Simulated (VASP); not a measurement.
A run of VASP 6.6.1 is set up as follows.

Contents of INCAR:

```
PREC     = Accurate       # precision mode
ENCUT    = 500            # plane-wave cutoff, eV
EDIFF    = 1E-6           # SCF threshold, eV
ISMEAR   = 0              # smearing method
SIGMA    = 0.05           # smearing width, eV
LREAL    = False          # projectors in reciprocal space
LASPH    = True           # aspherical terms in the spheres
NELM     = 120            # most SCF steps
ALGO     = Normal         # electronic algorithm
ISIF     = 2              # what is computed and relaxed
LWAVE    = False          # write WAVECAR
LCHARG   = False          # write CHGCAR
GGA      = PE             # functional
NBANDS   = 46             # bands
GGA_COMPAT= False
```

File KPOINTS:

```
Automatic mesh
0
Gamma
  6 6 6
```

File POSCAR:

```
InP
1.0
    5.8610000000      0.0000000000      0.0000000000
    0.0000000000     -5.8610000000      0.0000000000
    0.0000000000      0.0000000000     -5.8610000000
In P
4 4
Direct
    0.0271453721      0.5271453721      0.5000000000
    0.5000000000      0.0000000000      0.5000000000
    0.5000000000      0.5000000000      0.0000000000
    0.0000000000      0.0000000000      0.0000000000
    0.7500000000      0.7500000000      0.7500000000
    0.2500000000      0.2500000000      0.7500000000
    0.2500000000      0.7500000000      0.2500000000
    0.7500000000      0.2500000000      0.2500000000
```

Potentials or basis: VASP PAW PBE potentials, release 64 (In_d, P).

Command:

```bash
$ cat potpaw_PBE.64/In_d/POTCAR potpaw_PBE.64/P/POTCAR > POTCAR
$ mpirun -np 1 vasp_std > vasp.out
```

Q: Estimate the band gap on the k mesh.

A: 0.58 eV, direct.

Q: Estimate the largest force.

A: 2.236 eV/Å.

Q: Predict the pressure.

A: 3.7 GPa.

Stress tensor (GPa, compression positive):
```
 3.55 -0.46  1.16
-0.46  3.55 -1.16
 1.16 -1.16  3.89
```

Caveat: the cell differs from its parent crystal (atom 1 (In) moved +0.225 Å along Cartesian [1 -1 0]); spin-orbit coupling is left out, which moves the levels of the heavy elements; forces of over 1 eV/Å act on the atoms, so gaps and moduli don't describe the material at rest.

Cost: the PBE single point behind this (8 atoms in its input) took 16 min on one MPI rank of Intel Xeon 8259CL. The host was shared, so the time is rough.
